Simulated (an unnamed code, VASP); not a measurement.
# PbF2 in VASP and in the unnamed code

```
CELL_PARAMETERS angstrom
0.00000 2.99389 2.92644
2.99389 0.00000 2.92644
2.99389 2.99389 0.00000
ATOMIC_POSITIONS crystal
Pb 0.00000 0.00000 0.00000
F 0.25000 0.25000 0.25000
F 0.75000 0.75000 0.75000
```

Change from the starting cell: epitaxial_xy strain +1.1%.

Alike in both runs: task single point; functional r2SCAN; k mesh 8 × 8 × 8; no spin polarisation.

|  | VASP | unnamed code |
| --- | --- | --- |
| version | VASP 6.6.1 | unnamed code |
| potentials or method | VASP PAW PBE potentials, release 64 (Pb_d, F) | plane waves, PAW |
| plane-wave cutoff (eV) | 520 | 500 |
| occupations | gaussian, width 0.01 eV | fixed |
| valence electrons in the cell | 28 | 28 |

The unnamed code gave:

```
gap on the k mesh at the Fermi level (eV)                     : 4.84
pressure (GPa)                                                : -0.8
traceless stress, the component that is largest in VASP (GPa) : 0.83
```

Task: What did VASP give for the same quantities?

Result: gap on the k mesh at the Fermi level (eV): 4.84; pressure (GPa): -0.9; traceless stress, the component that is largest in VASP (GPa): 0.82.

VASP's potentials were made for PBE, not for r2SCAN.

Neither program's run includes spin-orbit coupling.

Cost of the runs:

|  | VASP | unnamed code |
| --- | --- | --- |
| wall time | not given | 2.9 s |
| run on | 1 core | 4 threads |
| processor | Intel Xeon Platinum 8488C (Sapphire Rapids) | Arm Neoverse V1 |
| launch command | `mpirun -np 1 vasp_std > vasp.out` | `dft run input.yaml --threads 4 --pin off --max-ram 3686MiB --backend cpu --events-out ev --progress --plain --runs-dir out` |

Each run was timed once on a shared host, so it is rough. A run may also have computed things that aren't shown. The unnamed code was a development build.
